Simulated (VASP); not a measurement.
# C (C2/m) in VASP: a series of runs

C is run at these levels: PBEsol+D3(BJ); tasks: single point.

Program: VASP 6.6.1. These are calculated values, not measurements. Logs are shortened: lines on timing, memory, paths and dates and some standing lists are left out, and cuts for length are marked.

## (1) The cell of the first run

It takes space group C2/m (No. 12, monoclinic). Conventional cell: a = 4.258 Å, b = 2.458 Å, c = 3.577 Å, α = 90.00°, β = 113.38°, γ = 90.00°. Within 1.9 Å of C (site symmetry m) lie 3 C at 1.39 to 1.45 Å.

## (2) Single point, PBEsol+D3(BJ) (atoms displaced along several vibrational modes)

Contents of INCAR:

```
SYSTEM = C
  ALGO = Normal
  EDIFF = 1E-7
  ENCUT = 520
  GGA = PS
  ISIF = 2
  ISMEAR = 0
  IVDW = 12
  LASPH = .TRUE.
  LCHARG = .FALSE.
  LREAL = .FALSE.
  LWAVE = .FALSE.
  NBANDS = 11
  NELM = 80
  PREC = Accurate
  SIGMA = 0.05
```

Contents of KPOINTS:

```
k-points
0
G
  15 15 15
  0 0 0
```

Contents of POSCAR:

```
C
1.0
    1.2290461105      0.7095901028      3.2829684898
   -1.2290461105      0.7095901028      3.2829684898
    0.0000000000     -1.4191802055      3.2829684898
C
2
Direct
    0.1554589584      0.1554589584      0.1695516014
    0.8445410416      0.8445410416      0.8304483986
```

Potentials or basis: VASP PAW PBE potentials, release 64 (C).

Command:

```console
cat potpaw_PBE.64/C/POTCAR > POTCAR
mpirun -np 1 vasp_std > vasp.out
```

OUTCAR:

```text
SYSTEM = C
   EDIFF = 1E-7
   ENCUT = 520
   GGA = PS
   ISIF = 2
   ISMEAR = 0
   IVDW = 12
   LASPH = .TRUE.
   LREAL = .FALSE.
   NELM = 80
   PREC = Accurate
 IVDW          = 12

 ion  position               nearest neighbor table
   1  0.155  0.155  0.170-   2 1.39   2 1.45   2 1.45
   2  0.845  0.845  0.830-   1 1.39   1 1.45   1 1.45

  LATTYP: Found a trigonal (rhomboedric) cell.
 ALAT       =     3.5765842029
 COS(alpha) =     0.7638274378

  Lattice vectors:

 A1 = (   1.2290461105,   0.7095901028,   3.2829684898)
 A2 = (  -1.2290461105,   0.7095901028,   3.2829684898)
 A3 = (   0.0000000000,  -1.4191802055,   3.2829684898)

Analysis of symmetry for initial positions (statically):
=====================================================================
 Subroutine PRICEL returns:
 Original cell was already a primitive cell.

 Routine SETGRP: Setting up the symmetry group for a
 trigonal (rhombohedral) supercell.

 Subroutine GETGRP returns: Found  4 space group operations
 (whereof  4 operations were pure point group operations)
 out of a pool of 12 trial point group operations.

The static configuration has the point symmetry C_2h.

Analysis of symmetry for dynamics (positions and initial velocities):
=====================================================================
 Subroutine PRICEL returns:
 Original cell was already a primitive cell.

 Routine SETGRP: Setting up the symmetry group for a
 trigonal (rhombohedral) supercell.

 Subroutine GETGRP returns: Found  4 space group operations
 (whereof  4 operations were pure point group operations)
 out of a pool of 12 trial point group operations.

The dynamic configuration has the point symmetry C_2h.

 Subroutine INISYM returns: Found  4 space group operations
 (whereof  4 operations are pure point group operations),
 and found     1 'primitive' translations

----------------------------------------------------------------------------------------

                                     Primitive cell

  volume of cell :      17.1788

  direct lattice vectors                    reciprocal lattice vectors
     1.229046110  0.709590103  3.282968490     0.406819562  0.234877383  0.101534125
    -1.229046110  0.709590103  3.282968490    -0.406819562  0.234877383  0.101534125
     0.000000000 -1.419180206  3.282968490     0.000000000 -0.469754767  0.101534125

  length of vectors
     3.576584203  3.576584203  3.576584203     0.480602455  0.480602455  0.480602455

  position of ions in fractional coordinates (direct lattice)
     0.155458958  0.155458958  0.169551601
     0.844541042  0.844541042  0.830448399

  ion indices of the primitive-cell ions
   primitive index   ion index
                 1           1
                 2           2

----------------------------------------------------------------------------------------

 KPOINTS: k-points

Automatic generation of k-mesh.
 Grid dimensions read from file:
 generate k-points for:   15   15   15

 Generating k-lattice:

  Cartesian coordinates                     Fractional coordinates (reciprocal lattice)
     0.027121304  0.015658492  0.006768942     0.066666667  0.000000000  0.000000000
    -0.027121304  0.015658492  0.006768942     0.000000000  0.066666667  0.000000000
     0.000000000 -0.031316984  0.006768942     0.000000000  0.000000000  0.066666667

  Length of vectors
     0.032040164  0.032040164  0.032040164

  Shift w.r.t. Gamma in fractional coordinates (k-lattice)
     0.000000000  0.000000000  0.000000000

 Subroutine IBZKPT returns following result:
 ===========================================

 Found    904 irreducible k-points:

 Following reciprocal coordinates:
            Coordinates               Weight
  0.000000  0.000000  0.000000      1.000000
  0.066667  0.000000  0.000000      4.000000
  0.000000  0.000000  0.066667      2.000000
  0.133333 -0.000000  0.000000      4.000000
  0.000000  0.000000  0.133333      2.000000
  0.200000  0.000000 -0.000000      4.000000
[... 16 lines left out ...]
  0.066667 -0.000000  0.200000      4.000000
  0.266667  0.066667 -0.000000      4.000000
 [... further k-points ...]
   k-points           NKPTS =    904   k-points in BZ     NKDIM =    904   number of bands    NBANDS=     11
   number of dos      NEDOS =    301   number of ions     NIONS =      2
   total plane-waves  NPLWV =  21952
   dimension x,y,z NGX =    28 NGY =   28 NGZ =   28
   dimension x,y,z NGXF=    56 NGYF=   56 NGZF=   56
   ions per type =               2
   NGX,Y,Z   is equivalent  to a cutoff of  13.01, 13.01, 13.01 a.u.
   NGXF,Y,Z  is equivalent  to a cutoff of  26.03, 26.03, 26.03 a.u.
 SYSTEM =  C
   PREC   = accura    normal or accurate (medium, high low for compatibility)
   ISTART =      0    job   : 0-new  1-cont  2-samecut
   ICHARG =      2    charge: 1-file 2-atom 10-const
   ISPIN  =      1    spin polarized calculation?
   LNONCOLLINEAR =      F non collinear calculations
   LSORBIT =      F    spin-orbit coupling
   LASPH  =      T    aspherical Exc in radial PAW
   ENCUT  =  520.0 eV  38.22 Ry    6.18 a.u.   6.65  6.65  6.65*2*pi/ulx,y,z
   NELM   =     80;   NELMIN=  2; NELMDL= -5     # of ELM steps
   EDIFF  = 0.1E-06   stopping-criterion for ELM
   LREAL  =      F    real-space projection
   EDIFFG = 0.1E-05   stopping-criterion for IOM
   NSW    =      0    number of steps for IOM
   IBRION =     -1    ionic relax: 0-MD 1-quasi-New 2-CG
   NFREE  =      0    steps in history (QN), initial steepest desc. (CG)
   ISIF   =      2    stress and relaxation
   ISYM   =      2    0-nonsym 1-usesym 2-fastsym
   POTIM  = 0.5000    time-step for ionic-motion
   TEBEG  =    0.0;   TEEND  =   0.0 temperature during run
   PSTRESS=    0.0 pullay stress
   NELECT =       8.0000    total number of electrons
   NUPDOWN=      -1.0000    fix difference up-down
   EMIN   =  10.00;   EMAX   =-10.00  energy-range for DOS
   EFERMI =   0.00;   METHOD = LEGACY
   ISMEAR =     0;   SIGMA  =   0.05  broadening in eV -4-tet -1-fermi 0-gaus
   EFERMI_NEDOS =   21; number of points for ismear=-14 and -15
   IALGO  =     38    algorithm
   IMIX   =      4    mixing-type and parameters
     AMIX     =   0.40;   BMIX     =  1.00
     AMIX_MAG =   1.60;   BMIX_MAG =  1.00
  volume/ion in A,a.u.               =       8.59        57.96
  Fermi-wavevector in a.u.,A,eV,Ry     =   1.268938  2.397944 21.908137  1.610203
  Thomas-Fermi vector in A             =   2.402006
   LORBIT       =      0    0 simple, 1 ext, 2 COOP (PROOUT), +10 PAW based schemes
   GGA     = PS    functional components
   LHFCALC =     F    Hartree Fock is set to
   AEXX    =    0.0000 exact exchange contribution
   IVDW    =    12    specifies the selected vdW correction
   LEPSILON=     F    determine dielectric tensor
   LRPA    =     F    only Hartree local field effects (RPA)
 non-spin polarized calculation
 Gauss-broadening in eV      SIGMA  =   0.05
  energy-cutoff  :      520.00
  volume of cell :       17.18
 maximum number of plane-waves:       476
   NGX = 13   NGY = 13   NGZ = 13

 number of electron       8.0000000 magnetization

 Free energy of the ion-electron system (eV)
  ---------------------------------------------------
  ext. energy  EPLUGINS =         0.00000000
  ---------------------------------------------------
  free energy    TOTEN  =       -19.10478390 eV

  energy without entropy =      -19.10478390  energy(sigma->0) =      -19.10478390

 E-fermi :   4.8094     XC(G=0): -10.7360

 val. band max:        4.6156184533   @ k =   0.2667  -0.0000  -0.3333
 cond. band min:       5.0147261782   @ k =  -0.3333   0.3333   0.0000
 fundamental gap:      0.3991077248
 Fermi energy:         4.8093668235

 k-point     1 :       0.0000    0.0000    0.0000
  band No.  band energies     occupation
      1     -14.8332      2.00000
      2      -1.5781      2.00000
      3       1.4500      2.00000
      4       2.6389      2.00000
      5       8.6453      0.00000
      6      12.4589      0.00000
      7      13.9894      0.00000
      8      16.5910      0.00000
      9      17.7837      0.00000
     10      27.3826      0.00000
     11      31.1794      0.00000

 k-point     2 :       0.0667    0.0000    0.0000
  band No.  band energies     occupation
      1     -14.7243      2.00000
      2      -1.4746      2.00000
      3       1.1884      2.00000
      4       2.2382      2.00000
      5       8.7816      0.00000
      6      12.6087      0.00000
      7      14.3717      0.00000
      8      16.2491      0.00000
      9      17.9504      0.00000
     10      27.7196      0.00000
     11      29.9401      0.00000

 k-point     3 :       0.0000    0.0000    0.0667
  band No.  band energies     occupation
      1     -14.7252      2.00000
      2      -1.4723      2.00000
      3       1.0648      2.00000
      4       2.3727      2.00000
      5       8.7862      0.00000
      6      12.9485      0.00000
      7      13.9489      0.00000
      8      16.2225      0.00000
      9      18.0012      0.00000
     10      27.7278      0.00000
     11      30.3313      0.00000

 k-point     4 :       0.1333   -0.0000    0.0000
  band No.  band energies     occupation
      1     -14.3983      2.00000
      2      -1.1699      2.00000
      3       0.3796      2.00000
      4       1.3262      2.00000
      5       9.1762      0.00000
      6      12.8377      0.00000
      7      15.2491      0.00000
      8      15.5456      0.00000
      9      18.4957      0.00000
     10      27.7260      0.00000
     11      28.5866      0.00000
[... 239 lines left out ...]
 k-point    22 :      -0.2000   -0.0000   -0.0667
  band No.  band energies     occupation
      1     -14.0581      2.00000
      2      -0.9991      2.00000
      3      -0.1808      2.00000
      4       0.4181      2.00000
      5       9.7500      0.00000
      6      12.9286      0.00000
      7      14.6222      0.00000
      8      16.4114      0.00000
      9      19.0918      0.00000
     10      25.7686      0.00000
     11      29.1943      0.00000

 k-point    23 :       0.0667   -0.0000    0.2000
  band No.  band energies     occupation
      1     -14.0645      2.00000
      2      -1.0447      2.00000
      3      -0.6795      2.00000
      4       1.0317      2.00000
      5       9.7841      0.00000
      6      13.8369      0.00000
      7      14.6389      0.00000
      8      14.9580      0.00000
      9      19.2805      0.00000
     10      26.0987      0.00000
     11      29.3083      0.00000

 k-point    24 :       0.2667    0.0667   -0.0000
  band No.  band energies     occupation
      1     -13.4141      2.00000
      2      -2.0474      2.00000
      3      -0.3298      2.00000
      4      -0.1435      2.00000
      5      10.2191      0.00000
      6      13.2198      0.00000
      7      13.7033      0.00000
      8      17.3538      0.00000
      9      20.2706      0.00000
     10      24.4024      0.00000
     11      28.2444      0.00000

 [... further k-points ...]

------------------------ aborting loop because EDIFF is reached ----------------------------------------

 Edisp (eV)   -0.22526

 E8    (eV) :    -0.1095

  FORCE on cell =-STRESS in cart. coord.  units (eV):
  Direction    XX          YY          ZZ          XY          YZ          ZX
  --------------------------------------------------------------------------------------
  -------------------------------------------------------------------------------------
  Total      -0.28022     0.74057    -0.33390     0.00000    -0.28702     0.00000
  in kB     -26.13456    69.06899   -31.14098     0.00000   -26.76927     0.00000
  external pressure =        3.93 kB  Pullay stress =        0.00 kB

 VOLUME and BASIS-vectors are now :
 -----------------------------------------------------------------------------
  energy-cutoff  :      520.00
  volume of cell :       17.18
      direct lattice vectors                 reciprocal lattice vectors
     1.229046110  0.709590103  3.282968490     0.406819562  0.234877383  0.101534125
    -1.229046110  0.709590103  3.282968490    -0.406819562  0.234877383  0.101534125
     0.000000000 -1.419180206  3.282968490     0.000000000 -0.469754767  0.101534125

 POSITION                                       TOTAL-FORCE (eV/Angst)
 -----------------------------------------------------------------------------------
      0.00000     -0.02000      1.57737         0.000000      2.260874      2.058256
      0.00000      0.02000      8.27154         0.000000     -2.260874     -2.058256
 -----------------------------------------------------------------------------------
    total drift:                               -0.000000     -0.000000      0.000000

  FREE ENERGIE OF THE ION-ELECTRON SYSTEM (eV)
  ---------------------------------------------------
  free  energy   TOTEN  =       -19.3300390296 eV

  energy  without entropy=      -19.3300390295  energy(sigma->0) =      -19.33003903
```

Run time: 99 s. Hardware: 1 thread of Intel Xeon 6975P-C (Granite Rapids), shared host; peak memory 0.27 GiB.

Results:

```
Free energy                : -19.3300 eV
Pressure                   : 0.4 GPa
Largest force              : 3.057 eV/Å
Dispersion energy per atom : -0.113 eV
```

Forces in eV/Å, atoms in the order of the input:
```
C    0.000  2.261  2.058
C    0.000 -2.261 -2.058
```

Caveat: the cell differs from its parent crystal (atoms displaced along several vibrational modes); the stress differs along the axes, from -3 to 7 GPa; the PAW data sets were made with another functional, which shifts forces and pressure a little.

## (3) Single point, PBEsol+D3(BJ) (atoms displaced along several vibrational modes)

Contents of INCAR:

```
PREC = Accurate
ENCUT = 520
EDIFF = 1E-6
ISMEAR = 0
SIGMA = 0.05
LREAL = F
LASPH = T
NELM = 100
ALGO = Normal
ISIF = 2
LWAVE = F
LCHARG = F
GGA = PS
IVDW = 12
NBANDS = 11
```

Contents of KPOINTS:

```
Automatic mesh
0
Gamma
  15 15 15
```

Contents of POSCAR:

```
C
1.0
    1.2290461105      0.7095901028      3.2829684898
   -1.2290461105      0.7095901028      3.2829684898
    0.0000000000     -1.4191802055      3.2829684898
C
2
Direct
    0.1648540538      0.1648540538      0.1507614107
    0.8351459462      0.8351459462      0.8492385893
```

Potentials or basis: VASP PAW PBE potentials, release 64 (C).

Command:

```console
cat potpaw_PBE.64/C/POTCAR > POTCAR
mpirun -np 1 vasp_std > vasp.out
```

It took 84 s on 1 thread of Intel Xeon 6975P-C (Granite Rapids), shared host; peak memory 0.27 GiB.

It converged, with:

* Free energy: -19.3329 eV
* Pressure: 0.3 GPa
* Largest force: 2.903 eV/Å
* Dispersion energy per atom: -0.113 eV

Forces on the atoms (eV/Å):
```
C    0.000 -2.045  2.060
C    0.000  2.045 -2.060
```

Stress tensor (GPa, compression positive):
```
 6.41  0.00  0.00
 0.00 -2.31  2.41
 0.00  2.41 -3.11
```

Caveat: the cell differs from its parent crystal (atoms displaced along several vibrational modes); the stress differs along the axes, from -3 to 6 GPa; the PAW data sets were made with another functional, which shifts forces and pressure a little.
